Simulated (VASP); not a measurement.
# MgAl35N36 (a cell with a defect) in VASP: notebook

MgAl35N36 (a cell with a defect) is run at these levels: PBE, r2SCAN; tasks: single point.

All numbers are computed with VASP 6.6.1; they aren't measurements. Logs are shortened: lines on timing, memory, paths and dates and some standing lists are left out, and cuts for length are marked.

**1. The cell of the first run**

The cell holds a defect, 72 atoms: a = 9.389 Å, b = 9.389 Å, c = 10.035 Å, α = 90.00°, β = 90.00°, γ = 120.00°.

**2. Single point, PBE, collinear spin**

Contents of INCAR:

```
PREC = Accurate
ENCUT = 520
EDIFF = 1E-6
ISMEAR = -1
SIGMA = 0.01
LREAL = Auto
LASPH = True
NELM = 150
ALGO = Normal
ISIF = 2
LWAVE = False
LCHARG = False
ISPIN = 2
MAGMOM = 0 0 0 0 0 0 0 0 0 0 0 0 0 0 0 0 0 0 0 0 0 0 0 0 0 0 0 0 0 0 0 0 0 0 0 0.01 0.01 0 0 0.04 0.01 0.04 0 0.01 0 0 0 0.03 0.01 0 0 0.12 0.01 0.04 0.2 0.08 0.02 0.04 0.01 0.01 0 0 0 0.03 0.02 0 0.01 0.01 0.02 0.01 0.01 0.01
LORBIT = 11
NUPDOWN = 1.0
GGA = PE
NBANDS = 190
LUSENCCL = False
```

Contents of KPOINTS:

```
Automatic mesh
0
Gamma
  1 1 1
  0.25 0.25 0.25
```

Contents of POSCAR:

```
MgAl35N36
1.0
    9.3892708692      0.0000000866      0.0000000000
   -4.6946355096      8.1313470524      0.0000000000
    0.0000000000      0.0000000000     10.0348065929
Al N Mg
35 36 1
Direct
    0.2220787454      0.1116306282      0.2498795203
    0.1099083544      0.2228504209      0.4991935247
    0.2221363621      0.1115541672      0.7495724095
    0.1105730132      0.2216258913      0.9996562845
    0.2196598320      0.4436533078      0.2501346169
    0.1103084816      0.5554495631      0.4993346305
    0.2200274008      0.4437398712      0.7502323363
    0.1106131202      0.5566823951      0.9995236217
    0.2219927935      0.7781954763      0.2498366165
    0.1110992580      0.8897168940      0.4995112890
    0.2222251734      0.7784272236      0.7494402895
    0.1111626035      0.8895128862      0.9999037789
    0.5555275544      0.1113550982      0.2500718483
    0.4445062329      0.2213494990      0.5002334989
    0.5560357038      0.1117001007      0.7496951994
    0.4437937134      0.2213419669      0.9996609539
    0.5560444539      0.4436941407      0.2490320438
    0.5570720336      0.4436385942      0.7511991483
    0.4443730621      0.5558811613      0.9998587622
    0.5561698998      0.7796781300      0.2496960539
    0.4447573411      0.8904134938      0.4996136208
    0.5571346696      0.7807274933      0.7508453064
    0.4438973744      0.8898388371      0.9996875245
    0.8889579685      0.1116364820      0.2503351800
    0.7780945029      0.2228267900      0.4991150688
    0.8891145622      0.1119863614      0.7495197283
    0.7778330326      0.2227129319      1.0000399660
    0.8887868314      0.4448801178      0.2499672154
    0.7792281743      0.5563592554      0.5001242118
    0.8890839607      0.4447674994      0.7496328920
    0.7788588587      0.5565631157      0.9997659720
    0.8889154345      0.7783910855      0.2499679920
    0.7785574738      0.8914241396      0.4995981981
    0.8892491852      0.7786044670      0.7496316018
    0.7788563080      0.8901433666      0.9997372413
    0.2221279575      0.1119206204      0.4405753237
    0.1107197764      0.2213842731      0.1892034695
    0.2218877475      0.1114701096      0.9399038786
    0.1111713940      0.2223013823      0.6906483383
    0.2071782935      0.4377517243      0.4368754096
    0.1107943901      0.5565275546      0.1892072944
    0.2213422961      0.4447778411      0.9417380665
    0.1112772502      0.5561458309      0.6906719046
    0.2218879665      0.7786997583      0.4406032452
    0.1112188524      0.8892502348      0.1903457217
    0.2219721298      0.7787481745      0.9399339979
    0.1114195545      0.8893396957      0.6901574556
    0.5554247953      0.1118144129      0.4403301930
    0.4438731021      0.2212471325      0.1894068471
    0.5557296201      0.1118744205      0.9400646711
    0.4446694583      0.2221655414      0.6910330397
    0.5638052539      0.4368749059      0.4370393555
    0.4442523646      0.5554869742      0.1917665765
    0.5559456246      0.4445456313      0.9424319360
    0.4455617267      0.5560344812      0.7055204262
    0.5632741448      0.7942474327      0.4371644286
    0.4439388650      0.8893832023      0.1895760393
    0.5558060018      0.7792146700      0.9423557287
    0.4447684650      0.8894834509      0.6908287413
    0.8889527689      0.1120326968      0.4403136655
    0.7778762525      0.2224789542      0.1904497639
    0.8885822337      0.1119660636      0.9399069488
    0.7781021588      0.2227036066      0.6900059075
    0.8887965856      0.4454172122      0.4401524121
    0.7789239604      0.5565081716      0.1896715469
    0.8886695118      0.4448606656      0.9400380361
    0.7786396184      0.5561328036      0.6910289384
    0.8887681118      0.7787792941      0.4406815318
    0.7787194446      0.8894589305      0.1896421626
    0.8890148009      0.7786348273      0.9401800570
    0.7785900497      0.8897213810      0.6909481554
    0.4437820728      0.5561079169      0.4959431795
```

Potentials or basis: VASP PAW PBE potentials, release 64 (Al, N, Mg).

On the command line:

```
$ cat potpaw_PBE.64/Al/POTCAR potpaw_PBE.64/N/POTCAR potpaw_PBE.64/Mg/POTCAR > POTCAR
$ mpirun -np 1 vasp_std > vasp.out
```

OUTCAR:

```text
PREC = Accurate
   ENCUT = 520
   EDIFF = 1E-6
   ISMEAR = -1
   LREAL = Auto
   LASPH = True
   NELM = 150
   ISIF = 2
   ISPIN = 2
   LORBIT = 11
   NUPDOWN = 1.0
   GGA = PE

 ion  position               nearest neighbor table
   1  0.222  0.112  0.250-  37 1.90  49 1.90  45 1.90  36 1.91  10 3.09   4 3.09  12 3.09  16 3.09
                             2 3.09  14 3.10  17 3.13  24 3.13  32 3.13   5 3.13   9 3.13  13 3.13
   2  0.110  0.223  0.499-  40 1.86  60 1.89  36 1.91  39 1.92  24 3.08   5 3.08  26 3.09   1 3.09
                             7 3.09   3 3.10  33 3.11  25 3.12   6 3.12  72 3.13  10 3.13  14 3.15
   3  0.222  0.112  0.750-  39 1.90  51 1.90  47 1.90  38 1.91  14 3.09   4 3.09  16 3.09  10 3.09
                            12 3.09   2 3.10  34 3.13  11 3.13  26 3.13   7 3.13  18 3.13  15 3.13
   4  0.111  0.222  1.000-  38 1.90  37 1.90  62 1.90  42 1.91   7 3.09  26 3.09   3 3.09   1 3.09
                            24 3.09   5 3.09  35 3.11  12 3.12  27 3.13  16 3.13  19 3.14   8 3.15
   5  0.220  0.444  0.250-  40 1.88  41 1.90  37 1.91  53 1.92  72 3.07   2 3.08   6 3.08   4 3.09
                             8 3.10  19 3.11  24 3.11  28 3.11   1 3.13   9 3.13  20 3.16  17 3.16
   6  0.110  0.555  0.499-  40 1.86  64 1.90  44 1.91  43 1.92   5 3.08  28 3.08  30 3.09   9 3.09
                             7 3.10  11 3.10  29 3.11   2 3.12  25 3.12  72 3.13  10 3.13  21 3.14
   7  0.220  0.444  0.750-  55 1.89  43 1.90  39 1.90  42 1.92   4 3.09   8 3.09   2 3.09   6 3.10
                            19 3.10  26 3.11  30 3.11   3 3.13  11 3.13  72 3.13  22 3.16  18 3.17
   8  0.111  0.557  1.000-  66 1.90  42 1.90  46 1.90  41 1.90   7 3.09  30 3.09  11 3.09   9 3.09
                            28 3.09   5 3.10  31 3.11  12 3.12  23 3.13  27 3.13  19 3.14   4 3.15
   9  0.222  0.778  0.250-  45 1.90  41 1.90  57 1.90  44 1.91  10 3.09   6 3.09  12 3.09   8 3.09
[... 87 lines left out ...]
  70  0.889  0.779  0.940-  35 1.90  31 1.90  12 1.90  34 1.91
  71  0.779  0.890  0.691-  34 1.90  22 1.90  26 1.90  33 1.92
  72  0.444  0.556  0.496-  40 2.01  56 2.02  52 2.03  55 2.10   5 3.07  20 3.07  17 3.08   6 3.13
                             2 3.13   7 3.13  21 3.13  22 3.14  33 3.15  14 3.15  29 3.15  18 3.15

  LATTYP: Found a hexagonal cell.
 ALAT       =     9.3892708692
 C/A-ratio  =     1.0687524870

  Lattice vectors:

 A1 = (   9.3892708692,   0.0000000866,   0.0000000000)
 A2 = (  -4.6946355096,   8.1313470524,   0.0000000000)
 A3 = (   0.0000000000,   0.0000000000,  10.0348065929)

Analysis of symmetry for initial positions (statically):
=====================================================================
 Subroutine PRICEL returns:
 Original cell was already a primitive cell.

 Routine SETGRP: Setting up the symmetry group for a
 hexagonal supercell.

 Subroutine GETGRP returns: Found  1 space group operations
 (whereof  1 operations were pure point group operations)
 out of a pool of 24 trial point group operations.

The static configuration has the point symmetry C_1 .

Analysis of symmetry for dynamics (positions and initial velocities):
=====================================================================
 Subroutine PRICEL returns:
 Original cell was already a primitive cell.

 Routine SETGRP: Setting up the symmetry group for a
 hexagonal supercell.

 Subroutine GETGRP returns: Found  1 space group operations
 (whereof  1 operations were pure point group operations)
 out of a pool of 24 trial point group operations.

The dynamic configuration has the point symmetry C_1 .

Analysis of structural, dynamic, and magnetic symmetry:
=====================================================================
 Subroutine PRICEL returns:
 Original cell was already a primitive cell.

 Routine SETGRP: Setting up the symmetry group for a
 hexagonal supercell.

 Subroutine GETGRP returns: Found  1 space group operations
 (whereof  1 operations were pure point group operations)
 out of a pool of 24 trial point group operations.

The overall configuration has the point symmetry C_1 .

 Subroutine INISYM returns: Found  1 space group operations
 (whereof  1 operations are pure point group operations),
 and found     1 'primitive' translations

----------------------------------------------------------------------------------------

                                     Primitive cell

[... 227 lines left out ...]
   EFERMI_NEDOS =   21; number of points for ismear=-14 and -15
   IALGO  =     38    algorithm
   IMIX   =      4    mixing-type and parameters
     AMIX     =   0.40;   BMIX     =  1.00
     AMIX_MAG =   1.60;   BMIX_MAG =  1.00
  volume/ion in A,a.u.               =      10.64        71.81
  Fermi-wavevector in a.u.,A,eV,Ry     =   1.180142  2.230145 18.949318  1.392736
  Thomas-Fermi vector in A             =   2.316440
   LORBIT       =     11    0 simple, 1 ext, 2 COOP (PROOUT), +10 PAW based schemes
   GGA     = PE    functional components
   LHFCALC =     F    Hartree Fock is set to
   AEXX    =    0.0000 exact exchange contribution
   IVDW    =     0    specifies the selected vdW correction
   LEPSILON=     F    determine dielectric tensor
   LRPA    =     F    only Hartree local field effects (RPA)
 spin polarized calculation
  energy-cutoff  :      520.00
  volume of cell :      766.13
 maximum number of plane-waves:     20622
 NGX is ok and might be reduce to    70

 number of electron     286.9999985 magnetization       0.9999961

 Free energy of the ion-electron system (eV)
  ---------------------------------------------------
  ext. energy  EPLUGINS =         0.00000000
  ---------------------------------------------------
  free energy    TOTEN  =      -531.47652096 eV

  energy without entropy =     -531.46959068  energy(sigma->0) =     -531.47305582

 E-fermi :   5.8290     XC(G=0): -10.8206

 val. band max:        5.8101183709   @ k =  -0.2500   0.5000   0.2500
 cond. band min:       5.8453771980   @ k =  -0.2500   0.5000   0.2500
 fundamental gap:      0.0352588271
 Fermi energy:         5.9665087196

 spin component 1

 k-point     1 :       0.2500    0.2500    0.2500
  band No.  band energies     occupation
      1      -8.9133      1.00000
      2      -8.6115      1.00000
      3      -8.5880      1.00000
      4      -8.4611      1.00000
      5      -8.2040      1.00000
      6      -8.1402      1.00000
[... 937 lines left out ...]
    154      11.8505      0.00000
    155      11.8868      0.00000
 Fermi energy:         5.8289913125

 spin component 2

 k-point     1 :       0.2500    0.2500    0.2500
  band No.  band energies     occupation
      1      -8.8926      1.00000
      2      -8.5969      1.00000
      3      -8.5526      1.00000
      4      -8.4398      1.00000
      5      -8.1875      1.00000
      6      -8.1018      1.00000
[... 937 lines left out ...]
    154      11.8623      0.00000
    155      11.8967      0.00000
 [bands above 155 left out]

------------------------ aborting loop because EDIFF is reached ----------------------------------------

  FORCE on cell =-STRESS in cart. coord.  units (eV):
  Direction    XX          YY          ZZ          XY          YZ          ZX
  --------------------------------------------------------------------------------------
  -------------------------------------------------------------------------------------
  Total        5.6927958      4.8388333      4.8684720     -0.6190862      0.0679405      0.3866866
  in kB       11.9050936     10.1192393     10.1812215     -1.2946677      0.1420811      0.8086607
  external PRESSURE =      10.7351848 kB  Pullay stress =       0.0000000 kB

 VOLUME and BASIS-vectors are now :
 -----------------------------------------------------------------------------
  energy-cutoff  :      520.00
  volume of cell :      766.13
      direct lattice vectors                 reciprocal lattice vectors
     9.389270869  0.000000087  0.000000000     0.106504542  0.061490427 -0.000000000
    -4.694635510  8.131347052  0.000000000    -0.000000001  0.122980853  0.000000000
     0.000000000  0.000000000 10.034806593     0.000000000 -0.000000000  0.099653141

 POSITION                                       TOTAL-FORCE (eV/Angst)
 -----------------------------------------------------------------------------------
      1.56109      0.90771      2.50749         0.045128     -0.024879     -0.000058
     -0.01424      1.81207      5.00931         0.026494     -0.032014      0.042131
      1.56199      0.90709      7.52181         0.034518     -0.021735     -0.011144
     -0.00225      1.80212     10.03136        -0.040663      0.026267     -0.023069
     -0.02034      3.60750      2.51005         0.060697      0.013415     -0.073072
     -1.57192      4.51655      5.01073        -0.082949      0.028502      0.014532
[... 64 lines left out ...]
      3.13348      7.23463      6.93353        -0.042248      0.030690     -0.020242
      1.55607      4.52191      4.97669         0.072059      0.014125      0.003016
 -----------------------------------------------------------------------------------
    total drift:                                0.002776      0.006523      0.036252

  FREE ENERGIE OF THE ION-ELECTRON SYSTEM (eV)
  ---------------------------------------------------
  free  energy   TOTEN  =      -531.4765209587 eV

  energy  without entropy=     -531.4695906849  energy(sigma->0) =     -531.47305582

 total charge

# of ion       s       p       d       tot
------------------------------------------
    1        0.368   0.431   0.000   0.799
    2        0.370   0.439   0.000   0.810
    3        0.368   0.432   0.000   0.800
    4        0.368   0.433   0.000   0.801
    5        0.368   0.433   0.000   0.801
    6        0.370   0.439   0.000   0.809
[... 64 lines left out ...]
   71        1.224   2.622   0.000   3.846
   72        0.192   0.204   0.072   0.469
--------------------------------------------------
tot         57.202 109.641   0.072 166.915

 magnetization (x)

# of ion       s       p       d       tot
------------------------------------------
    1       -0.000  -0.000   0.000  -0.000
    2       -0.000   0.000   0.000  -0.000
    3       -0.000   0.000   0.000   0.000
    4       -0.000   0.000   0.000   0.000
    5       -0.000   0.001   0.000   0.000
    6       -0.000   0.000   0.000  -0.000
[... 64 lines left out ...]
   71        0.000   0.004   0.000   0.005
   72       -0.002   0.010   0.005   0.013
--------------------------------------------------
tot          0.005   0.698   0.005   0.708
```

Run time: 11 min. Hardware: 1 × NVIDIA H100 80GB with 1 thread of AMD EPYC 7R13 (Zen 3), shared host; peak memory 2.4 GiB.

What came out:

* Free energy: -531.4765 eV
* Pressure: 1.1 GPa
* Largest force: 0.096 eV/Å
* Net moment: 1.00 μB per cell
* Site moments: Al -0.00, +0.00 (each value once); N +0.01, +0.00, +0.05, +0.04, +0.03, +0.09, +0.17, +0.07, +0.02 (each value once); Mg +0.01 μB
* Valence electrons inside the program's atomic spheres: Al 0.80, 0.81, 0.79 (each value once); N 3.84, 3.85, 3.83, 3.81, 3.86 (each value once); Mg 0.47

Forces on the atoms (eV/Å):
```
Al   0.045 -0.025  0.000
Al   0.026 -0.032  0.042
Al   0.035 -0.022 -0.011
Al  -0.041  0.026 -0.023
Al   0.061  0.013 -0.073
Al  -0.083  0.029  0.015
Al   0.041  0.009  0.028
Al  -0.012  0.011  0.000
Al   0.037 -0.008  0.002
Al  -0.028  0.000  0.003
Al   0.039 -0.006  0.004
Al  -0.029  0.000  0.003
Al   0.018 -0.005  0.014
Al  -0.004  0.083 -0.042
Al   0.026 -0.024 -0.003
Al  -0.018  0.027  0.000
Al   0.055  0.007  0.058
Al   0.043 -0.006 -0.028
Al  -0.031  0.018 -0.001
Al   0.030  0.005  0.003
Al  -0.026  0.037  0.018
Al   0.017 -0.001  0.000
Al  -0.029  0.020  0.012
Al   0.001 -0.036 -0.038
Al  -0.075  0.050  0.001
Al   0.007 -0.023  0.010
Al  -0.027  0.021  0.000
Al   0.025 -0.006  0.021
Al  -0.038 -0.052 -0.030
Al   0.021 -0.010 -0.002
Al  -0.006  0.026  0.009
Al   0.020 -0.028  0.000
Al   0.001 -0.049  0.024
Al   0.031 -0.021  0.011
Al  -0.012  0.002  0.016
N    0.002 -0.020  0.003
N   -0.039  0.036  0.035
N    0.036 -0.016  0.010
N   -0.035  0.028 -0.023
N   -0.013 -0.031  0.011
N   -0.032  0.010  0.017
N    0.036 -0.031  0.014
N   -0.030  0.009 -0.009
N    0.047 -0.033 -0.008
N   -0.038  0.026 -0.001
N    0.034 -0.027 -0.003
N   -0.040  0.028 -0.003
N    0.040 -0.036 -0.006
N   -0.042  0.013 -0.001
N    0.043 -0.029 -0.003
N   -0.041  0.014  0.018
N   -0.009 -0.023  0.011
N   -0.058  0.024  0.000
N    0.026 -0.032  0.001
N   -0.081  0.000 -0.006
N    0.032 -0.026 -0.022
N   -0.054  0.019 -0.018
N    0.039 -0.023 -0.021
N   -0.047  0.016  0.005
N    0.038 -0.016 -0.010
N   -0.027  0.017  0.000
N    0.046 -0.015  0.007
N   -0.027  0.016  0.000
N    0.064 -0.023  0.016
N   -0.051  0.020 -0.030
N    0.031 -0.027 -0.006
N   -0.040  0.023  0.015
N    0.036  0.008  0.003
N   -0.033  0.040 -0.009
N    0.034 -0.017 -0.012
N   -0.042  0.031 -0.020
Mg   0.072  0.014  0.003
```

Caveat: the k points lie up to 0.39 Å⁻¹ apart; the total moment is fixed, so each spin has its own Fermi level and the state may be an excited one.

(Continued in part 2 of 4.)
